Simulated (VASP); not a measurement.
# Ca8O7 (a cell with a defect) in VASP: notebook

Ca8O7 (a cell with a defect) is run at these levels: PBE; tasks: single point.

Program: VASP 6.6.1. These are calculated values, not measurements. Logs are shortened: lines on timing, memory, paths and dates and some standing lists are left out, and cuts for length are marked.

### Step 1. The cell of the first run

The cell holds a defect, 15 atoms: a = 6.832 Å, b = 6.832 Å, c = 6.832 Å, α = 60.00°, β = 60.00°, γ = 60.00°.

### Step 2. Single point, PBE

INCAR

```
SYSTEM = Ca8O7
PREC = Accurate
ENCUT = 520
EDIFF = 1E-6
ISMEAR = 0
SIGMA = 0.05
LREAL = Auto
LASPH = .True.
NELM = 80
ALGO = Normal
ISIF = 2
LWAVE = .False.
LCHARG = .True.
GGA = PE
LELF = .True.
LVHAR = .True.
NBANDS = 74
NELECT = 120.0
```

KPOINTS

```
Automatic mesh
0
Gamma
  4 4 4
  0 0 0
```

POSCAR

```
Ca8O7
1.0
    0.0000000000      4.8309190842     -4.8309190842
    4.8309190842      4.8309190842      0.0000000000
    4.8309190842      0.0000000000     -4.8309190842
Ca O
8 7
Direct
    0.5207032981      0.4964845112     -0.0207032033
    0.5411851150     -0.0004240394     -0.0411850202
    1.0107759859      0.4752998260      0.0107760033
    0.9982349975      0.0150198127     -0.0017649851
    0.5017649763      0.5114898339      0.5017649763
    0.4892239880     -0.0031481587      0.4892239880
    0.9792967793      0.4964845112      0.5207032981
    0.9588148589     -0.0004239359      0.5411850115
    0.2500000474      0.0887692368      0.2500000474
    0.7822023996      0.7387998925      0.2447411102
    0.7177975742      0.2657434285      0.2552588811
    0.2447411102      0.7387998925      0.7822023996
    0.2552588811      0.2657434285      0.7177975742
    0.7500000387      0.7323334211      0.7500000387
    0.7500000387      0.2623617738      0.7500000387
```

Potentials or basis: VASP PAW PBE potentials, release 64 (Ca_sv, O).

Run with:

```console
> cat potpaw_PBE.64/Ca_sv/POTCAR potpaw_PBE.64/O/POTCAR > POTCAR
> mpirun -np 1 vasp_std > vasp.out
```

OUTCAR:

```text
SYSTEM = Ca8O7
   PREC = Accurate
   ENCUT = 520
   EDIFF = 1E-6
   ISMEAR = 0
   LREAL = Auto
   LASPH = .True.
   NELM = 80
   ISIF = 2
   GGA = PE
   NELECT = 120.0

 ion  position               nearest neighbor table
   1  0.521  0.496  0.979-  15 2.24  14 2.25  11 2.30  12 2.30   7 3.13
   2  0.541  1.000  0.959-   9 2.08  15 2.29  14 2.32  10 2.55  13 2.55   8 2.85
   3  0.011  0.475  0.011-  10 2.41  12 2.41  11 2.44  13 2.44  14 2.52   9 2.52
   4  0.998  0.015  0.998-  10 2.39  12 2.39  15 2.40  11 2.46  13 2.46
   5  0.502  0.511  0.502-  11 2.39  13 2.39  15 2.40  10 2.46  12 2.46
   6  0.489  0.997  0.489-  11 2.41  13 2.41  12 2.44  10 2.44  14 2.52   9 2.52
   7  0.979  0.496  0.521-  15 2.24  14 2.25  13 2.30  10 2.30   1 3.13
   8  0.959  1.000  0.541-   9 2.08  15 2.29  14 2.32  11 2.55  12 2.55   2 2.85
   9  0.250  0.089  0.250-   2 2.08   8 2.08   6 2.52   3 2.52
  10  0.782  0.739  0.245-   7 2.30   4 2.39   3 2.41   6 2.44   5 2.46   2 2.55
  11  0.718  0.266  0.255-   1 2.30   5 2.39   6 2.41   3 2.44   4 2.46   8 2.55
  12  0.245  0.739  0.782-   1 2.30   4 2.39   3 2.41   6 2.44   5 2.46   8 2.55
  13  0.255  0.266  0.718-   7 2.30   5 2.39   6 2.41   3 2.44   4 2.46   2 2.55
  14  0.750  0.732  0.750-   1 2.25   7 2.25   8 2.32   2 2.32   3 2.52   6 2.52
  15  0.750  0.262  0.750-   7 2.24   1 2.24   2 2.29   8 2.29   4 2.40   5 2.40

  LATTYP: Found a face centered cubic cell.
 ALAT       =     9.6618381684

  Lattice vectors:

 A1 = (   0.0000000000,   4.8309190842,  -4.8309190842)
 A2 = (   4.8309190842,   4.8309190842,   0.0000000000)
 A3 = (   4.8309190842,   0.0000000000,  -4.8309190842)

Analysis of symmetry for initial positions (statically):
=====================================================================
 Subroutine PRICEL returns:
 Original cell was already a primitive cell.

 Routine SETGRP: Setting up the symmetry group for a
 face centered cubic supercell.

 Subroutine GETGRP returns: Found  4 space group operations
 (whereof  2 operations were pure point group operations)
 out of a pool of 48 trial point group operations.

The static configuration has the point symmetry C_1h.
 The point group associated with its full space group is C_2v.

Analysis of symmetry for dynamics (positions and initial velocities):
=====================================================================
 Subroutine PRICEL returns:
 Original cell was already a primitive cell.

 Routine SETGRP: Setting up the symmetry group for a
[... 143 lines left out ...]
   IALGO  =     38    algorithm
   IMIX   =      4    mixing-type and parameters
     AMIX     =   0.40;   BMIX     =  1.00
     AMIX_MAG =   1.60;   BMIX_MAG =  1.00
  volume/ion in A,a.u.               =      15.03       101.44
  Fermi-wavevector in a.u.,A,eV,Ry     =   1.326668  2.507038 23.946895  1.760047
  Thomas-Fermi vector in A             =   2.456037
   LORBIT       =      0    0 simple, 1 ext, 2 COOP (PROOUT), +10 PAW based schemes
   GGA     = PE    functional components
   LHFCALC =     F    Hartree Fock is set to
   AEXX    =    0.0000 exact exchange contribution
   IVDW    =     0    specifies the selected vdW correction
   LEPSILON=     F    determine dielectric tensor
   LRPA    =     F    only Hartree local field effects (RPA)
 non-spin polarized calculation
 Gauss-broadening in eV      SIGMA  =   0.05
  energy-cutoff  :      520.00
  volume of cell :      225.49
 maximum number of plane-waves:      6102
 NGX is ok and might be reduce to    54

 number of electron     120.0000005 magnetization

 Free energy of the ion-electron system (eV)
  ---------------------------------------------------
  ext. energy  EPLUGINS =         0.00000000
  ---------------------------------------------------
  free energy    TOTEN  =       -98.33838002 eV

  energy without entropy =      -98.33838002  energy(sigma->0) =      -98.33838002

 E-fermi :   2.6415     XC(G=0):  -9.9293

 val. band max:        2.4196148501   @ k =   0.0000   0.0000   0.0000
 cond. band min:       4.2720093471   @ k =   0.0000   0.0000   0.0000
 fundamental gap:      1.8523944970
 Fermi energy:         2.6415267595

 k-point     1 :       0.0000    0.0000    0.0000
  band No.  band energies     occupation
      1     -35.6975      2.00000
      2     -35.6774      2.00000
      3     -35.5853      2.00000
      4     -35.5507      2.00000
      5     -35.2142      2.00000
      6     -35.1039      2.00000
[... 1339 lines left out ...]
     71       8.5647      0.00000
     72       8.9293      0.00000
 [bands above 72 left out]

------------------------ aborting loop because EDIFF is reached ----------------------------------------

  FORCE on cell =-STRESS in cart. coord.  units (eV):
  Direction    XX          YY          ZZ          XY          YZ          ZX
  --------------------------------------------------------------------------------------
  -------------------------------------------------------------------------------------
  Total       -3.6349609     -3.6349609    -10.9409563     -5.0226284     -0.0000000      0.0000000
  in kB      -25.8280157    -25.8280157    -77.7403661    -35.6880108     -0.0000000      0.0000000
  external PRESSURE =     -43.1321325 kB  Pullay stress =       0.0000000 kB

 VOLUME and BASIS-vectors are now :
 -----------------------------------------------------------------------------
  energy-cutoff  :      520.00
  volume of cell :      225.49
      direct lattice vectors                 reciprocal lattice vectors
     0.000000000  4.830919084 -4.830919084    -0.103499974  0.103499974 -0.103499974
     4.830919084  4.830919084  0.000000000     0.103499974  0.103499974  0.103499974
     4.830919084  0.000000000 -4.830919084     0.103499974 -0.103499974 -0.103499974

 POSITION                                       TOTAL-FORCE (eV/Angst)
 -----------------------------------------------------------------------------------
      7.12938      4.91395     -7.24638        -0.033969     -0.123325     -0.000000
      9.46083      7.44329     -7.24638        -0.042262     -0.123799     -0.000000
      2.34819      2.34819     -0.10412        -0.028862     -0.028862     -0.068369
      4.89495      4.89495     -9.64479        -0.082505     -0.082505      0.135357
      4.89495      4.89495     -4.84797        -0.082505     -0.082505     -0.135357
      7.17911      7.17911     -4.72680        -0.028862     -0.028862      0.068369
      4.91395      7.12938     -7.24638        -0.123325     -0.033969     -0.000000
      7.44329      9.46083     -7.24638        -0.123799     -0.042262     -0.000000
      1.63657      1.63657     -2.41546         0.808253      0.808253     -0.000000
      4.75141      7.34784     -4.96108        -0.003321     -0.046106      0.049325
      2.51692      4.75141     -4.70076        -0.046106     -0.003321     -0.049325
      7.34784      4.75141     -4.96108        -0.046106     -0.003321      0.049325
      4.75141      2.51692     -4.70076        -0.003321     -0.046106     -0.049325
      7.16103      7.16103     -7.24638        -0.049353     -0.049353     -0.000000
      4.89064      4.89064     -7.24638        -0.113958     -0.113958     -0.000000
 -----------------------------------------------------------------------------------
    total drift:                               -0.001747     -0.001513      0.002707

  FREE ENERGIE OF THE ION-ELECTRON SYSTEM (eV)
  ---------------------------------------------------
  free  energy   TOTEN  =       -98.3383800151 eV

  energy  without entropy=      -98.3383800151  energy(sigma->0) =      -98.33838002
```

OSZICAR:

```text
N       E                     dE             d eps       ncg     rms          rms(c)
DAV:   1     0.145400616031E+04    0.14540E+04   -0.61003E+04  2664   0.166E+03
DAV:   2     0.258698900506E+02   -0.14281E+04   -0.13925E+04  3106   0.507E+02
DAV:   3    -0.105863350164E+03   -0.13173E+03   -0.13112E+03  3430   0.144E+02
DAV:   4    -0.112029762020E+03   -0.61664E+01   -0.61468E+01  4336   0.314E+01
DAV:   5    -0.112495848100E+03   -0.46609E+00   -0.46593E+00  3952   0.571E+00    0.238E+01
DAV:   6    -0.985997495587E+02    0.13896E+02   -0.83133E+01  3262   0.343E+01    0.101E+01
DAV:   7    -0.985696709002E+02    0.30079E-01   -0.10704E+01  3512   0.119E+01    0.529E+00
DAV:   8    -0.983651233545E+02    0.20455E+00   -0.15910E+00  3496   0.533E+00    0.164E+00
DAV:   9    -0.983222061383E+02    0.42917E-01   -0.35830E-01  3568   0.225E+00    0.420E-01
DAV:  10    -0.983349982915E+02   -0.12792E-01   -0.59170E-02  3696   0.781E-01    0.346E-01
DAV:  11    -0.983379973109E+02   -0.29990E-02   -0.11845E-02  3968   0.403E-01    0.171E-01
DAV:  12    -0.983382268001E+02   -0.22949E-03   -0.25556E-03  3344   0.200E-01    0.508E-02
DAV:  13    -0.983384005798E+02   -0.17378E-03   -0.12096E-03  3296   0.142E-01    0.563E-02
DAV:  14    -0.983383694978E+02    0.31082E-04   -0.30471E-04  3432   0.711E-02    0.189E-02
DAV:  15    -0.983383799268E+02   -0.10429E-04   -0.12553E-04  3304   0.373E-02    0.131E-02
DAV:  16    -0.983383825680E+02   -0.26412E-05   -0.20956E-05  2944   0.170E-02    0.111E-02
DAV:  17    -0.983383800444E+02    0.25236E-05   -0.10849E-05  2448   0.117E-02    0.324E-03
DAV:  18    -0.983383800151E+02    0.29324E-07   -0.18695E-06  2528   0.531E-03
   1 F= -.98338380E+02 E0= -.98338380E+02  d E =-.122885E-11
```

stdout:

```text
POSCAR found type information on POSCAR CaO
 POSCAR found :  2 types and      15 ions
 scaLAPACK will be used
 LDA part: xc-table for (Slater+PW92), standard interpolation
 POSCAR, INCAR and KPOINTS ok, starting setup
 FFT: planning ... GRIDC
 FFT: planning ... GRID_SOFT
 FFT: planning ... GRID
 WAVECAR not read
 entering main loop
 the old and the new charge density differ
 old charge density:   122.00000 new  120.00000
    0.238E+01
```

Run time: 20 min. Hardware: 1 thread of Intel Xeon 8259CL, shared host; peak memory 0.5 GiB.

What came out:

```yaml
Free_energy: -98.3384 eV
Largest_force: 1.143 eV/Å
```

Forces on the atoms (eV/Å):
```
Ca  -0.034 -0.123  0.000
Ca  -0.042 -0.124  0.000
Ca  -0.029 -0.029 -0.068
Ca  -0.083 -0.083  0.135
Ca  -0.083 -0.083 -0.135
Ca  -0.029 -0.029  0.068
Ca  -0.123 -0.034  0.000
Ca  -0.124 -0.042  0.000
O    0.808  0.808  0.000
O   -0.003 -0.046  0.049
O   -0.046 -0.003 -0.049
O   -0.046 -0.003  0.049
O   -0.003 -0.046 -0.049
O   -0.049 -0.049  0.000
O   -0.114 -0.114  0.000
```

Caveat: the cell carries a net charge on a neutralising background, which shifts energy and pressure; the cell is charged against a uniform background, so pressure and absolute levels hang on convention.

### Step 3. Single point, PBE

INCAR

```
SYSTEM = Ca8O7
  ALGO = Normal
  EDIFF = 1E-6
  ENCUT = 520
  GGA = PE
  ISIF = 2
  ISMEAR = 0
  LASPH = .TRUE.
  LCHARG = .FALSE.
  LREAL = Auto
  LWAVE = .FALSE.
  NBANDS = 74
  NELECT = 120.0
  NELM = 100
  PREC = Accurate
  SIGMA = 0.05
```

KPOINTS

```
k-points
0
G
  4 4 4
  0 0 0
```

POSCAR

```
Ca8O7
1.0
    0.0000000000      4.8309190842     -4.8309190842
    4.8309190842      4.8309190842      0.0000000000
    4.8309190842      0.0000000000     -4.8309190842
Ca O
8 7
Direct
    0.5207032981      0.5035154714     -0.0207032033
    0.5411852185      0.0004239359     -0.0411851237
    0.9982349975      0.4885102522     -0.0017649851
    1.0107758824      0.0031481587      0.0107761068
    0.4892240915      0.5247001566      0.4892238845
    0.5017649763     -0.0150197092      0.5017649763
    0.9792966758      0.5035155749      0.5207031946
    0.9588147554      0.0004240394      0.5411851150
    0.2500000474     -0.0887692368      0.2500000474
    0.7822023996      0.7342566576      0.2447411102
    0.7177975742      0.2612001936      0.2552588811
    0.2447411102      0.7342566576      0.7822023996
    0.2552588811      0.2612001936      0.7177975742
    0.7500000387      0.7376382088      0.7500000387
    0.7500000387      0.2676663545      0.7500000387
```

Potentials or basis: VASP PAW PBE potentials, release 64 (Ca_sv, O).

Run with:

```console
> cat potpaw_PBE.64/Ca_sv/POTCAR potpaw_PBE.64/O/POTCAR > POTCAR
> mpirun -np 1 vasp_std > vasp.out
```

OUTCAR:

```text
SYSTEM = Ca8O7
   EDIFF = 1E-6
   ENCUT = 520
   GGA = PE
   ISIF = 2
   ISMEAR = 0
   LASPH = .TRUE.
   LREAL = Auto
   NELECT = 120.0
   NELM = 100
   PREC = Accurate

 ion  position               nearest neighbor table
   1  0.521  0.504  0.979-  14 2.24  15 2.25  11 2.30  12 2.30   7 3.13
   2  0.541  0.000  0.959-   9 2.08  14 2.29  15 2.32  10 2.55  13 2.55   8 2.85
   3  0.998  0.489  0.998-  10 2.39  12 2.39  14 2.40  11 2.46  13 2.46
   4  0.011  0.003  0.011-  10 2.41  12 2.41  11 2.44  13 2.44  15 2.52   9 2.52
   5  0.489  0.525  0.489-  11 2.41  13 2.41  10 2.44  12 2.44  15 2.52   9 2.52
   6  0.502  0.985  0.502-  11 2.39  13 2.39  14 2.40  10 2.46  12 2.46
   7  0.979  0.504  0.521-  14 2.24  15 2.25  10 2.30  13 2.30   1 3.13
   8  0.959  0.000  0.541-   9 2.08  14 2.29  15 2.32  11 2.55  12 2.55   2 2.85
   9  0.250  0.911  0.250-   2 2.08   8 2.08   5 2.52   4 2.52
  10  0.782  0.734  0.245-   7 2.30   3 2.39   4 2.41   5 2.44   6 2.46   2 2.55
  11  0.718  0.261  0.255-   1 2.30   6 2.39   5 2.41   4 2.44   3 2.46   8 2.55
[... 1569 lines left out ...]

  FORCE on cell =-STRESS in cart. coord.  units (eV):
  Direction    XX          YY          ZZ          XY          YZ          ZX
  --------------------------------------------------------------------------------------
  -------------------------------------------------------------------------------------
  Total       -3.6355623     -3.6355623    -10.9415648     -5.0226856     -0.0000000      0.0000000
  in kB      -25.8322891    -25.8322891    -77.7446899    -35.6884177     -0.0000000      0.0000000
  external PRESSURE =     -43.1364227 kB  Pullay stress =       0.0000000 kB

 VOLUME and BASIS-vectors are now :
 -----------------------------------------------------------------------------
  energy-cutoff  :      520.00
  volume of cell :      225.49
      direct lattice vectors                 reciprocal lattice vectors
     0.000000000  4.830919084 -4.830919084    -0.103499974  0.103499974 -0.103499974
     4.830919084  4.830919084  0.000000000     0.103499974  0.103499974  0.103499974
     4.830919084  0.000000000 -4.830919084     0.103499974 -0.103499974 -0.103499974

 POSITION                                       TOTAL-FORCE (eV/Angst)
 -----------------------------------------------------------------------------------
      7.16335      4.94792     -7.24638         0.123247      0.034041      0.000000
      4.63401      2.61647     -7.24638         0.123711      0.042338      0.000000
      7.18235      7.18235     -9.64479         0.082509      0.082509      0.135391
      0.06727      0.06727     -0.10412         0.028871      0.028871     -0.068343
      4.89819      4.89819     -4.72680         0.028871      0.028871      0.068343
      7.18235      7.18235     -4.84797         0.082509      0.082509     -0.135391
      4.94792      7.16335     -7.24638         0.034041      0.123247      0.000000
      2.61647      4.63401     -7.24638         0.042338      0.123711      0.000000
      5.60981      5.60981     -2.41546        -0.808284     -0.808284      0.000000
      4.72946      7.32589     -4.96108         0.046107      0.003328      0.049315
      2.49497      4.72946     -4.70076         0.003328      0.046107     -0.049315
      7.32589      4.72946     -4.96108         0.003328      0.046107      0.049315
      4.72946      2.49497     -4.70076         0.046107      0.003328     -0.049315
      7.18666      7.18666     -7.24638         0.113925      0.113925     -0.000000
      4.91626      4.91626     -7.24638         0.049393      0.049393      0.000000
 -----------------------------------------------------------------------------------
    total drift:                                0.001517      0.001759      0.002048

  FREE ENERGIE OF THE ION-ELECTRON SYSTEM (eV)
  ---------------------------------------------------
  free  energy   TOTEN  =       -98.3383793566 eV

  energy  without entropy=      -98.3383793566  energy(sigma->0) =      -98.33837936
```

OSZICAR:

```text
N       E                     dE             d eps       ncg     rms          rms(c)
DAV:   1     0.145324989339E+04    0.14532E+04   -0.60822E+04  2664   0.165E+03
DAV:   2     0.278163223806E+02   -0.14254E+04   -0.13889E+04  3082   0.507E+02
DAV:   3    -0.105704523820E+03   -0.13352E+03   -0.13286E+03  3436   0.145E+02
DAV:   4    -0.112012170022E+03   -0.63076E+01   -0.62873E+01  4344   0.317E+01
DAV:   5    -0.112495887164E+03   -0.48372E+00   -0.48354E+00  3928   0.581E+00    0.238E+01
DAV:   6    -0.986012502526E+02    0.13895E+02   -0.83081E+01  3248   0.343E+01    0.101E+01
DAV:   7    -0.985696601190E+02    0.31590E-01   -0.10699E+01  3552   0.119E+01    0.530E+00
DAV:   8    -0.983648625434E+02    0.20480E+00   -0.15913E+00  3432   0.532E+00    0.164E+00
DAV:   9    -0.983222308238E+02    0.42632E-01   -0.35925E-01  3608   0.225E+00    0.419E-01
DAV:  10    -0.983350518396E+02   -0.12821E-01   -0.59495E-02  3744   0.784E-01    0.345E-01
DAV:  11    -0.983379205367E+02   -0.28687E-02   -0.11194E-02  3952   0.391E-01    0.172E-01
DAV:  12    -0.983382241482E+02   -0.30361E-03   -0.24278E-03  3280   0.195E-01    0.505E-02
DAV:  13    -0.983383952764E+02   -0.17113E-03   -0.11018E-03  3328   0.138E-01    0.544E-02
DAV:  14    -0.983383683940E+02    0.26882E-04   -0.24550E-04  3464   0.655E-02    0.192E-02
DAV:  15    -0.983383788664E+02   -0.10472E-04   -0.11959E-04  3232   0.366E-02    0.127E-02
DAV:  16    -0.983383817933E+02   -0.29269E-05   -0.20612E-05  2960   0.165E-02    0.108E-02
DAV:  17    -0.983383793984E+02    0.23949E-05   -0.93972E-06  2456   0.110E-02    0.315E-03
DAV:  18    -0.983383793566E+02    0.41793E-07   -0.13783E-06  2288   0.484E-03
   1 F= -.98338379E+02 E0= -.98338379E+02  d E =-.190063E-12
```

stdout:

```text
POSCAR found type information on POSCAR CaO
 POSCAR found :  2 types and      15 ions
 scaLAPACK will be used
 LDA part: xc-table for (Slater+PW92), standard interpolation
 POSCAR, INCAR and KPOINTS ok, starting setup
 FFT: planning ... GRIDC
 FFT: planning ... GRID_SOFT
 FFT: planning ... GRID
 WAVECAR not read
 entering main loop
 the old and the new charge density differ
 old charge density:   122.00000 new  120.00000
    0.238E+01
```

Run time: 20 min. Hardware: 1 thread of Intel Xeon 8259CL, shared host; peak memory 0.5 GiB.

Results:

```
Free energy   : -98.3384 eV
Largest force : 1.143 eV/Å
```

Forces in eV/Å, atoms in the order of the input:
```
Ca   0.123  0.034  0.000
Ca   0.124  0.042  0.000
Ca   0.083  0.083  0.135
Ca   0.029  0.029 -0.068
Ca   0.029  0.029  0.068
Ca   0.083  0.083 -0.135
Ca   0.034  0.123  0.000
Ca   0.042  0.124  0.000
O   -0.808 -0.808  0.000
O    0.046  0.003  0.049
O    0.003  0.046 -0.049
O    0.003  0.046  0.049
O    0.046  0.003 -0.049
O    0.114  0.114  0.000
O    0.049  0.049  0.000
```

Levels at points of the mesh, in eV from the Fermi level:
```csv
k point,band 58,band 59,band 60,band 61,band 62,band 63
"(0.00, 0.00, 0.00)",-0.53,-0.39,-0.23,1.62,3.40,3.64
"(0.50, 0.00, 0.00)",-0.81,-0.76,-0.54,2.36,3.76,4.13
"(0.00, 0.50, 0.00)",-0.82,-0.74,-0.69,2.50,3.72,4.32
"(0.50, 0.50, 0.00)",-0.68,-0.50,-0.43,2.38,3.94,4.18
"(0.50, 0.00, 0.50)",-0.70,-0.49,-0.37,2.16,4.00,4.39
```

Caveat: the cell carries a net charge on a neutralising background, which shifts energy and pressure; the cell is charged against a uniform background, so pressure and absolute levels hang on convention.
